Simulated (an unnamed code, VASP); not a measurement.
**Two plane-wave programs on ZnO**

Contents of INCAR:

```
ALGO     = Normal         # electronic algorithm
DIPOL    = 0.5 0.5 0.500
EDIFF    = 1E-6           # SCF threshold, eV
ENCUT    = 520            # plane-wave cutoff, eV
GGA      = PS             # functional
IDIPOL   = 3            
ISIF     = 2              # what is computed and relaxed
ISMEAR   = 0              # smearing method
LASPH    = True           # aspherical terms in the spheres
LCHARG   = False          # write CHGCAR
LDIPOL   = True         
LREAL    = Auto         
LUSENCCL = False        
LWAVE    = False          # write WAVECAR
NBANDS   = 176            # bands
NELM     = 80             # most SCF steps
PREC     = Accurate       # precision mode
SIGMA    = 0.05           # smearing width, eV
```

Contents of KPOINTS:

```
k-points
0
Gamma
  6 5 1
```

File POSCAR:

```
ZnO
1.0
    5.5945648249      0.0000000000      0.0000000000
   -2.7972824124      5.4586774164      0.0000000000
    0.0000000000      0.0000000000     27.5284465867
O Zn
17 17
Direct
    0.8402704902      0.3472076470      0.2724454493
    0.7350536700      0.8034406732      0.3004657212
    0.2965035164      0.2596736995      0.3284859931
    0.1912866962      0.7159067257      0.3565062649
    0.7527365426      0.1721397519      0.3845265368
    0.6475197224      0.6283727781      0.4125468086
    0.2089695689      0.0846058044      0.4405670805
    0.1037527486      0.5408388306      0.4685873523
    0.6652025951      0.9970718568      0.4966076242
    0.5599857749      0.4533048830      0.5246278961
    0.1214356213      0.9095379093      0.5526481679
    0.0162188011      0.3657709355      0.5806684398
    0.5776686475      0.8220039617      0.6086887116
    0.4724518273      0.2782369879      0.6367089835
    0.0339016738      0.7344700142      0.6647292553
    0.9286848535      0.1907030404      0.6927495272
    0.4901347000      0.6469360666      0.7207697991
    0.5621726623      0.4576786579      0.2792302009
    0.1236225087      0.9139116841      0.3072504728
    0.0184056885      0.3701447103      0.3352707447
    0.5798555349      0.8263777365      0.3632910165
    0.4746387147      0.2826107628      0.3913112884
    0.0360885612      0.7388437890      0.4193315602
    0.9308717409      0.1950768152      0.4473518321
    0.4923215874      0.6513098414      0.4753721039
    0.3871047672      0.1075428677      0.5033923758
    0.9485546136      0.5637758939      0.5314126477
    0.8433377934      0.0200089201      0.5594329195
    0.4047876398      0.4762419463      0.5874531914
    0.2995708196      0.9324749726      0.6154734632
    0.8610206661      0.3887079988      0.6434937351
    0.7558038458      0.8449410250      0.6715140069
    0.3172536923      0.3011740512      0.6995342788
    0.2120368721      0.7574070775      0.7275545507
```

Input for the unnamed code:

```yaml
crystal:
  lattice:
    - [5.5945648249, 0.0, 0.0]
    - [-2.7972824124, 5.4586774164, 0.0]
    - [0.0, 0.0, 27.5284465867]
  atoms:
    - { symbol: O, position: [0.8402704902, 0.347207647, 0.2724454493] }
    - { symbol: Zn, position: [0.5621726623, 0.4576786579, 0.2792302009] }
    - { symbol: O, position: [0.73505367, 0.8034406732, 0.3004657212] }
    - { symbol: Zn, position: [0.1236225087, 0.9139116841, 0.3072504728] }
    - { symbol: O, position: [0.2965035164, 0.2596736995, 0.3284859931] }
    - { symbol: Zn, position: [0.0184056885, 0.3701447103, 0.3352707447] }
    - { symbol: O, position: [0.1912866962, 0.7159067257, 0.3565062649] }
    - { symbol: Zn, position: [0.5798555349, 0.8263777365, 0.3632910165] }
    - { symbol: O, position: [0.7527365426, 0.1721397519, 0.3845265368] }
    - { symbol: Zn, position: [0.4746387147, 0.2826107628, 0.3913112884] }
    - { symbol: O, position: [0.6475197224, 0.6283727781, 0.4125468086] }
    - { symbol: Zn, position: [0.0360885612, 0.738843789, 0.4193315602] }
    - { symbol: O, position: [0.2089695689, 0.0846058044, 0.4405670805] }
    - { symbol: Zn, position: [0.9308717409, 0.1950768152, 0.4473518321] }
    - { symbol: O, position: [0.1037527486, 0.5408388306, 0.4685873523] }
    - { symbol: Zn, position: [0.4923215874, 0.6513098414, 0.4753721039] }
    - { symbol: O, position: [0.6652025951, 0.9970718568, 0.4966076242] }
    - { symbol: Zn, position: [0.3871047672, 0.1075428677, 0.5033923758] }
    - { symbol: O, position: [0.5599857749, 0.453304883, 0.5246278961] }
    - { symbol: Zn, position: [0.9485546136, 0.5637758939, 0.5314126477] }
    - { symbol: O, position: [0.1214356213, 0.9095379093, 0.5526481679] }
    - { symbol: Zn, position: [0.8433377934, 0.0200089201, 0.5594329195] }
    - { symbol: O, position: [0.0162188011, 0.3657709355, 0.5806684398] }
    - { symbol: Zn, position: [0.4047876398, 0.4762419463, 0.5874531914] }
    - { symbol: O, position: [0.5776686475, 0.8220039617, 0.6086887116] }
    - { symbol: Zn, position: [0.2995708196, 0.9324749726, 0.6154734632] }
    - { symbol: O, position: [0.4724518273, 0.2782369879, 0.6367089835] }
    - { symbol: Zn, position: [0.8610206661, 0.3887079988, 0.6434937351] }
    - { symbol: O, position: [0.0339016738, 0.7344700142, 0.6647292553] }
    - { symbol: Zn, position: [0.7558038458, 0.844941025, 0.6715140069] }
    - { symbol: O, position: [0.9286848535, 0.1907030404, 0.6927495272] }
    - { symbol: Zn, position: [0.3172536923, 0.3011740512, 0.6995342788] }
    - { symbol: O, position: [0.4901347, 0.6469360666, 0.7207697991] }
    - { symbol: Zn, position: [0.2120368721, 0.7574070775, 0.7275545507] }
basis:
  ecutwfc: 420
kpoints:
  mp_grid: { grid: [6, 5, 1] }
hamiltonian:
  xc: pbesol
scf:
  occupations: { method: gaussian, width: 0.05 }
output:
  forces: true
  stress: true
  eigenvalues: true
  write_density: true
  write_potential: true
  elf: true
  volumetric_format: npy
efield:
  axis: 3
  dipole_correction: true
  ramp_width: 0.04
```

Alike in both runs: task single point; functional PBEsol; k mesh 6 × 5 × 1; occupations gaussian, width 0.05 eV; no spin polarisation.

|  | VASP | unnamed code |
| --- | --- | --- |
| version | VASP 6.6.1 | unnamed code |
| potentials or method | VASP PAW PBE potentials, release 64 (O, Zn) | scalar-relativistic, plane waves, PAW |
| plane-wave cutoff (eV) | 520 | 420 |
| valence electrons in the cell | 306 | 306 |

```tsv
	VASP	unnamed code	unnamed code less VASP
gap on the k mesh at the Fermi level (eV)	none	none	-
rms of the force components (eV/Å)	0.478	0.490	+0.0119
```

VASP's potentials were made for PBE, not for PBEsol. A gap of «none» marks a metal or a gap that the smearing closes. The unnamed code's warnings: xc potential rough in thin density.

Time and hardware:

- unnamed code: 232 s of wall time on 4 threads of an Arm Neoverse V2, started by `dft run input.yaml --threads 4 --pin off --max-ram 10240MiB --backend cpu --events-out ev --progress --plain --runs-dir out`.

Each run was timed once on a host shared with other jobs, which can slow it. A time includes anything else that the run computed. The unnamed code was a development build. These times show the scale of the cost.
